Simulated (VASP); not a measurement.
Crystal: CsI.

```
Cs I
1.0
     4.50498    0.00000    0.00000
     0.00000    4.50498    0.00000
     0.00000    0.00000    4.50498
Cs I
1 1
Cartesian
  0.0000 0.0000 0.0000
  2.2525 2.2525 2.2525
```

Base run:

- Program: VASP 6.6.1
- Functional: RPBE
- Dispersion: D3(BJ)
- Potentials or basis: VASP PAW PBE potentials, release 64 (Cs_sv, I)
- Cutoff: 500 eV
- k mesh: 6 × 6 × 6
- Occupations: fermi-dirac, width 0.05 eV
- Spin: no spin polarisation

Its results: band gap on the k mesh 4.29 eV, indirect (least direct gap 4.37 eV); pressure -6.2 GPa.

Problem. The run is repeated on the same cell with these changes: functional from RPBE to revPBE; dispersion from D3(BJ) to D4. What comes out?

Solution. Band gap on the k mesh 4.23 eV, indirect (least direct gap 4.31 eV); pressure 1.4 GPa.

Several settings changed at once, so the effect can't be laid on one alone.

Caveats: the PAW data sets were made with another functional, which shifts forces and pressure a little; spin-orbit coupling is left out, which moves the levels of the heavy elements.

A k mesh can miss the band edges.

Wall times with 2 atoms in the input: revPBE+D4 single point, 12 s; RPBE+D3(BJ) single point, 15 s. They ran on one MPI rank of Intel Xeon 6975P-C (Granite Rapids). Launch command: `mpirun -np 1 vasp_std > vasp.out`. Each time covers all that its run computed. The hosts were shared with other jobs, which can slow a run.
